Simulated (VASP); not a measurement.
# Ta2F (P4/nmm) in VASP: single point with PBE

Aim: the single point of Ta2F with PBE.

Program: VASP 6.6.1. These are calculated values, not measurements. Logs are shortened: lines on timing, memory, paths and dates and some standing lists are left out, and cuts for length are marked.

### 1 The cell of the first run

It takes space group P4/nmm (No. 129, tetragonal). Conventional cell: a = 3.242 Å, b = 3.242 Å, c = 11.411 Å, α = 90.00°, β = 90.00°, γ = 90.00°. Ta (site symmetry 4mm) has 1 F at 1.87 Å within 2.5 Å. Within 3.7 Å of Ta (site symmetry 4mm) lie 13 Ta at 2.84 to 3.39 Å. Within 2.5 Å of F (site symmetry 4mm) lie 1 Ta at 1.87 Å.

### 2 Single point, PBE

Contents of INCAR:

```
  ALGO = Normal
  EDIFF = 1E-6
  ENCUT = 520
  GGA = PE
  ISIF = 2
  ISMEAR = 0
  LASPH = True
  LCHARG = False
  LREAL = False
  LWAVE = False
  NBANDS = 70
  NELM = 60
  PREC = Accurate
  SIGMA = 0.2
```

Contents of KPOINTS:

```
k-points
0
Gamma
  6 4 2
```

Contents of POSCAR:

```
Ta2F
1.0
    3.2422795212      0.0000000000      0.0000000000
    0.0000000000      6.4845590424      0.0000000000
    0.0000000000      0.0000000000     11.4106459641
Ta F
8 4
Direct
    0.5000000000      0.0000000000      0.7762423577
    0.5000000000      0.5000000000      0.7762423577
    0.0000000000      0.2500000000      0.9266800275
    0.0000000000      0.7500000000      0.9266800275
    0.0000000000      0.2500000000      0.2237576423
    0.0000000000      0.7500000000      0.2237576423
    0.5000000000      0.0000000000      0.0733199725
    0.5000000000      0.5000000000      0.0733199725
    0.0000000000      0.2500000000      0.3876735609
    0.0000000000      0.7500000000      0.3876735609
    0.5000000000      0.0000000000      0.6123264391
    0.5000000000      0.5000000000      0.6123264391
```

Potentials or basis: VASP PAW PBE potentials, release 64 (Ta_pv, F).

Command:

```sh
> cat potpaw_PBE.64/Ta_pv/POTCAR potpaw_PBE.64/F/POTCAR > POTCAR
> mpirun -np 1 vasp_std > vasp.out
```

OUTCAR:

```text
EDIFF = 1E-6
   ENCUT = 520
   GGA = PE
   ISIF = 2
   ISMEAR = 0
   LASPH = True
   LREAL = False
   NELM = 60
   PREC = Accurate

 ion  position               nearest neighbor table
   1  0.500  0.000  0.776-  11 1.87   4 2.86   3 2.86   3 2.86   4 2.86   2 3.24   2 3.24   7 3.39

   2  0.500  0.500  0.776-  12 1.87   4 2.86   3 2.86   3 2.86   4 2.86   1 3.24   1 3.24   8 3.39

   3  0.000  0.250  0.927-   7 2.84   8 2.84   7 2.84   8 2.84   1 2.86   2 2.86   1 2.86   2 2.86
                             4 3.24   4 3.24   5 3.39
   4  0.000  0.750  0.927-   7 2.84   8 2.84   7 2.84   8 2.84   1 2.86   2 2.86   1 2.86   2 2.86
                             3 3.24   3 3.24   6 3.39
   5  0.000  0.250  0.224-   9 1.87   8 2.86   7 2.86   7 2.86   8 2.86   6 3.24   6 3.24   3 3.39

   6  0.000  0.750  0.224-  10 1.87   8 2.86   7 2.86   7 2.86   8 2.86   5 3.24   5 3.24   4 3.39

   7  0.500  0.000  0.073-   3 2.84   4 2.84   3 2.84   4 2.84   5 2.86   6 2.86   5 2.86   6 2.86
                             8 3.24   8 3.24   1 3.39
   8  0.500  0.500  0.073-   3 2.84   4 2.84   3 2.84   4 2.84   5 2.86   6 2.86   5 2.86   6 2.86
                             7 3.24   7 3.24   2 3.39
   9  0.000  0.250  0.388-   5 1.87
  10  0.000  0.750  0.388-   6 1.87
  11  0.500  0.000  0.612-   1 1.87
  12  0.500  0.500  0.612-   2 1.87

  LATTYP: Found a simple orthorhombic cell.
 ALAT       =     3.2422795212
 B/A-ratio  =     2.0000000000
 C/A-ratio  =     3.5193282657

  Lattice vectors:

 A1 = (   3.2422795212,   0.0000000000,   0.0000000000)
 A2 = (   0.0000000000,   6.4845590424,   0.0000000000)
 A3 = (   0.0000000000,   0.0000000000,  11.4106459641)

Analysis of symmetry for initial positions (statically):
=====================================================================
 Subroutine PRICEL returns following result:

  LATTYP: Found a simple tetragonal cell.
 ALAT       =     3.2422795212
 C/A-ratio  =     3.5193282657

  Lattice vectors:

 A1 = (   3.2422795212,   0.0000000000,   0.0000000000)
 A2 = (   0.0000000000,   3.2422795212,   0.0000000000)
 A3 = (   0.0000000000,   0.0000000000,  11.4106459641)

   2 primitive cells build up your supercell.

 Routine SETGRP: Setting up the symmetry group for a
 simple orthorhombic supercell.

 Subroutine GETGRP returns: Found  8 space group operations
 (whereof  4 operations were pure point group operations)
 out of a pool of  8 trial point group operations.

The static configuration has the point symmetry C_2v.
 The point group associated with its full space group is D_2h.

Analysis of symmetry for dynamics (positions and initial velocities):
=====================================================================
 Subroutine PRICEL returns following result:

  LATTYP: Found a simple tetragonal cell.
 ALAT       =     3.2422795212
 C/A-ratio  =     3.5193282657

  Lattice vectors:

 A1 = (   3.2422795212,   0.0000000000,   0.0000000000)
 A2 = (   0.0000000000,   3.2422795212,   0.0000000000)
 A3 = (   0.0000000000,   0.0000000000,  11.4106459641)

   2 primitive cells build up your supercell.

 Routine SETGRP: Setting up the symmetry group for a
 simple orthorhombic supercell.

 Subroutine GETGRP returns: Found  8 space group operations
 (whereof  4 operations were pure point group operations)
 out of a pool of  8 trial point group operations.

The dynamic configuration has the point symmetry C_2v.
 The point group associated with its full space group is D_2h.

 Subroutine INISYM returns: Found  8 space group operations
 (whereof  4 operations are pure point group operations),
 and found     2 'primitive' translations

----------------------------------------------------------------------------------------

                                     Primitive cell

  volume of cell :     119.9530

  direct lattice vectors                    reciprocal lattice vectors
     3.242279521  0.000000000  0.000000000     0.308424981  0.000000000  0.000000000
     0.000000000  3.242279521  0.000000000     0.000000000  0.308424981  0.000000000
     0.000000000  0.000000000 11.410645964     0.000000000  0.000000000  0.087637457

  length of vectors
     3.242279521  3.242279521 11.410645964     0.308424981  0.308424981  0.087637457

  position of ions in fractional coordinates (direct lattice)
     0.500000000  0.000000000  0.776242358
     0.000000000  0.500000000  0.926680027
     0.000000000  0.500000000  0.223757642
     0.500000000  0.000000000  0.073319973
     0.000000000  0.500000000  0.387673561
     0.500000000  0.000000000  0.612326439

  ion indices of the primitive-cell ions
   primitive index   ion index
                 1           1
                 2           3
                 3           5
                 4           7
                 5           9
                 6          11

----------------------------------------------------------------------------------------

 KPOINTS: k-points

Automatic generation of k-mesh.
 Grid dimensions read from file:
 generate k-points for:    6    4    2

 Generating k-lattice:

  Cartesian coordinates                     Fractional coordinates (reciprocal lattice)
     0.051404164  0.000000000  0.000000000     0.166666667  0.000000000  0.000000000
     0.000000000  0.038553123  0.000000000     0.000000000  0.250000000  0.000000000
     0.000000000  0.000000000  0.043818729     0.000000000  0.000000000  0.500000000

  Length of vectors
     0.051404164  0.038553123  0.043818729

  Shift w.r.t. Gamma in fractional coordinates (k-lattice)
     0.000000000  0.000000000  0.000000000

 Subroutine IBZKPT returns following result:
 ===========================================

 Found     24 irreducible k-points:

 Following reciprocal coordinates:
            Coordinates               Weight
  0.000000  0.000000  0.000000      1.000000
  0.166667  0.000000  0.000000      2.000000
  0.333333  0.000000  0.000000      2.000000
  0.500000  0.000000  0.000000      1.000000
  0.000000  0.250000  0.000000      2.000000
  0.166667  0.250000  0.000000      4.000000
[... 16 lines left out ...]
  0.333333  0.500000  0.500000      2.000000
  0.500000  0.500000  0.500000      1.000000
   k-points           NKPTS =     24   k-points in BZ     NKDIM =     24   number of bands    NBANDS=     70
   number of dos      NEDOS =    301   number of ions     NIONS =     12
   total plane-waves  NPLWV = 103680
   dimension x,y,z NGX =    24 NGY =   48 NGZ =   90
   dimension x,y,z NGXF=    48 NGYF=   96 NGZF=  180
   ions per type =               8   4
   NGX,Y,Z   is equivalent  to a cutoff of  12.31, 12.31, 13.11 a.u.
   NGXF,Y,Z  is equivalent  to a cutoff of  24.61, 24.61, 26.22 a.u.
 SYSTEM =  unknown system
   PREC   = accura    normal or accurate (medium, high low for compatibility)
   ISTART =      0    job   : 0-new  1-cont  2-samecut
   ICHARG =      2    charge: 1-file 2-atom 10-const
   ISPIN  =      1    spin polarized calculation?
   LNONCOLLINEAR =      F non collinear calculations
   LSORBIT =      F    spin-orbit coupling
   LASPH  =      T    aspherical Exc in radial PAW
   ENCUT  =  520.0 eV  38.22 Ry    6.18 a.u.   6.03 12.06 21.22*2*pi/ulx,y,z
   NELM   =     60;   NELMIN=  2; NELMDL= -5     # of ELM steps
   EDIFF  = 0.1E-05   stopping-criterion for ELM
   LREAL  =      F    real-space projection
   EDIFFG = 0.1E-04   stopping-criterion for IOM
   NSW    =      0    number of steps for IOM
   IBRION =     -1    ionic relax: 0-MD 1-quasi-New 2-CG
   NFREE  =      0    steps in history (QN), initial steepest desc. (CG)
   ISIF   =      2    stress and relaxation
   ISYM   =      2    0-nonsym 1-usesym 2-fastsym
   POTIM  = 0.5000    time-step for ionic-motion
   TEBEG  =    0.0;   TEEND  =   0.0 temperature during run
   PSTRESS=    0.0 pullay stress
   NELECT =     116.0000    total number of electrons
   NUPDOWN=      -1.0000    fix difference up-down
   EMIN   =  10.00;   EMAX   =-10.00  energy-range for DOS
   EFERMI =   0.00;   METHOD = LEGACY
   ISMEAR =     0;   SIGMA  =   0.20  broadening in eV -4-tet -1-fermi 0-gaus
   EFERMI_NEDOS =   21; number of points for ismear=-14 and -15
   IALGO  =     38    algorithm
   IMIX   =      4    mixing-type and parameters
     AMIX     =   0.40;   BMIX     =  1.00
     AMIX_MAG =   1.60;   BMIX_MAG =  1.00
  volume/ion in A,a.u.               =      19.99       134.91
  Fermi-wavevector in a.u.,A,eV,Ry     =   1.284933  2.428171 22.463934  1.651053
  Thomas-Fermi vector in A             =   2.417097
   LORBIT       =      0    0 simple, 1 ext, 2 COOP (PROOUT), +10 PAW based schemes
   GGA     = PE    functional components
   LHFCALC =     F    Hartree Fock is set to
   AEXX    =    0.0000 exact exchange contribution
   IVDW    =     0    specifies the selected vdW correction
   LEPSILON=     F    determine dielectric tensor
   LRPA    =     F    only Hartree local field effects (RPA)
 non-spin polarized calculation
 Gauss-broadening in eV      SIGMA  =   0.20
  energy-cutoff  :      520.00
  volume of cell :      239.91
 maximum number of plane-waves:      6520
   NGX = 13   NGY = 25   NGZ = 43

 number of electron     115.9999978 magnetization

 Free energy of the ion-electron system (eV)
  ---------------------------------------------------
  ext. energy  EPLUGINS =         0.00000000
  ---------------------------------------------------
  free energy    TOTEN  =      -113.44245246 eV

  energy without entropy =     -113.32216590  energy(sigma->0) =     -113.38230918

 E-fermi :   2.4492     XC(G=0): -10.1651

 val. band max:        2.4482435807   @ k =   0.1667   0.5000   0.5000
 cond. band min:       2.4665223295   @ k =   0.1667   0.2500   0.5000
 fundamental gap:      0.0182787489
 Fermi energy:         2.4492226676

 k-point     1 :       0.0000    0.0000    0.0000
  band No.  band energies     occupation
      1     -32.8749      2.00000
      2     -32.8711      2.00000
      3     -32.8711      2.00000
      4     -32.8636      2.00000
      5     -32.5903      2.00000
      6     -32.5903      2.00000
[... 62 lines left out ...]
     69       5.1148      0.00000
     70       5.1220      0.00000

 k-point     2 :       0.1667    0.0000    0.0000
  band No.  band energies     occupation
      1     -32.8768      2.00000
      2     -32.8597      2.00000
      3     -32.8544      2.00000
      4     -32.8544      2.00000
      5     -32.5815      2.00000
      6     -32.5815      2.00000
[... 62 lines left out ...]
     69       5.1148      0.00000
     70       5.4847      0.00000

 k-point     3 :       0.3333    0.0000    0.0000
  band No.  band energies     occupation
      1     -32.8787      2.00000
      2     -32.8592      2.00000
      3     -32.8193      2.00000
      4     -32.8193      2.00000
      5     -32.5693      2.00000
      6     -32.5693      2.00000
[... 1522 lines left out ...]
     69       5.8306      0.00000
     70       5.8326      0.00000

 k-point    24 :       0.5000    0.5000    0.5000
  band No.  band energies     occupation
      1     -32.8373      2.00000
      2     -32.8373      2.00000
      3     -32.8373      2.00000
      4     -32.8373      2.00000
      5     -32.5623      2.00000
      6     -32.5623      2.00000
[... 62 lines left out ...]
     69       5.9309      0.00000
     70       5.9309      0.00000

------------------------ aborting loop because EDIFF is reached ----------------------------------------

  FORCE on cell =-STRESS in cart. coord.  units (eV):
  Direction    XX          YY          ZZ          XY          YZ          ZX
  --------------------------------------------------------------------------------------
  -------------------------------------------------------------------------------------
  Total        0.4066771     -1.0297420      2.2680037      0.0000000      0.0000000      0.0000000
  in kB        2.7159340     -6.8769821     15.1465323      0.0000000      0.0000000      0.0000000
  external PRESSURE =       3.6618281 kB  Pullay stress =       0.0000000 kB

 VOLUME and BASIS-vectors are now :
 -----------------------------------------------------------------------------
  energy-cutoff  :      520.00
  volume of cell :      239.91
      direct lattice vectors                 reciprocal lattice vectors
     3.242279521  0.000000000  0.000000000     0.308424981  0.000000000  0.000000000
     0.000000000  6.484559042  0.000000000     0.000000000  0.154212491  0.000000000
     0.000000000  0.000000000 11.410645964     0.000000000  0.000000000  0.087637457

 POSITION                                       TOTAL-FORCE (eV/Angst)
 -----------------------------------------------------------------------------------
      1.62114      0.00000      8.85743         0.000000     -0.000000      0.185912
      1.62114      3.24228      8.85743         0.000000     -0.000000      0.185912
      0.00000      1.62114     10.57402         0.000000      0.000000     -0.154119
      0.00000      4.86342     10.57402         0.000000     -0.000000     -0.154119
      0.00000      1.62114      2.55322         0.000000      0.000000     -0.185912
      0.00000      4.86342      2.55322         0.000000      0.000000     -0.185912
      1.62114      0.00000      0.83663         0.000000     -0.000000      0.154119
      1.62114      3.24228      0.83663         0.000000     -0.000000      0.154119
      0.00000      1.62114      4.42361         0.000000      0.000000      0.217350
      0.00000      4.86342      4.42361         0.000000      0.000000      0.217350
      1.62114      0.00000      6.98704        -0.000000     -0.000000     -0.217350
      1.62114      3.24228      6.98704        -0.000000     -0.000000     -0.217350
 -----------------------------------------------------------------------------------
    total drift:                                0.000000      0.000000     -0.000000

  FREE ENERGIE OF THE ION-ELECTRON SYSTEM (eV)
  ---------------------------------------------------
  free  energy   TOTEN  =      -113.4424524637 eV

  energy  without entropy=     -113.3221658981  energy(sigma->0) =     -113.38230918
```

Run time: 13 min. Hardware: 1 thread of Intel Xeon 8259CL, shared host; peak memory 0.49 GiB.

Results:

| Item | Value |
| --- | --- |
| Free energy | -113.4425 eV |
| Pressure | 0.4 GPa |
| Largest force | 0.217 eV/Å |
| Band gap on the k mesh | zero (bands 58 and 59 overlap by 1.39 eV) |

Forces on the atoms (eV/Å):
```
Ta   0.000  0.000  0.186
Ta   0.000  0.000  0.186
Ta   0.000  0.000 -0.154
Ta   0.000  0.000 -0.154
Ta   0.000  0.000 -0.186
Ta   0.000  0.000 -0.186
Ta   0.000  0.000  0.154
Ta   0.000  0.000  0.154
F    0.000  0.000  0.217
F    0.000  0.000  0.217
F    0.000  0.000 -0.217
F    0.000  0.000 -0.217
```

Levels at points of the mesh, in eV from the Fermi level:
```
           k point  band 55  band 56  band 57  band 58  band 59  band 60  band 61  band 62
(0.00, 0.00, 0.00)    -0.38     0.50     0.50     0.57     0.57     0.90     0.90     1.09
(0.50, 0.00, 0.00)    -0.56    -0.56     0.11     0.11     0.50     0.50     0.91     0.91
(0.00, 0.50, 0.00)    -0.24    -0.24    -0.23    -0.23     0.77     0.77     0.91     0.91
(0.50, 0.50, 0.00)    -1.17    -1.17    -0.45    -0.45    -0.45    -0.45     1.00     1.00
(0.00, 0.00, 0.50)    -0.38     0.51     0.51     0.57     0.57     0.89     0.89     1.09
(0.50, 0.00, 0.50)    -0.58    -0.58     0.12     0.12     0.51     0.51     0.89     0.89
(0.00, 0.50, 0.50)    -0.25    -0.25    -0.23    -0.23     0.76     0.76     0.92     0.92
(0.50, 0.50, 0.50)    -1.17    -1.17    -0.45    -0.45    -0.45    -0.45     1.00     1.00
```

Caveat: spin-orbit coupling is left out, which moves the levels of the heavy elements.
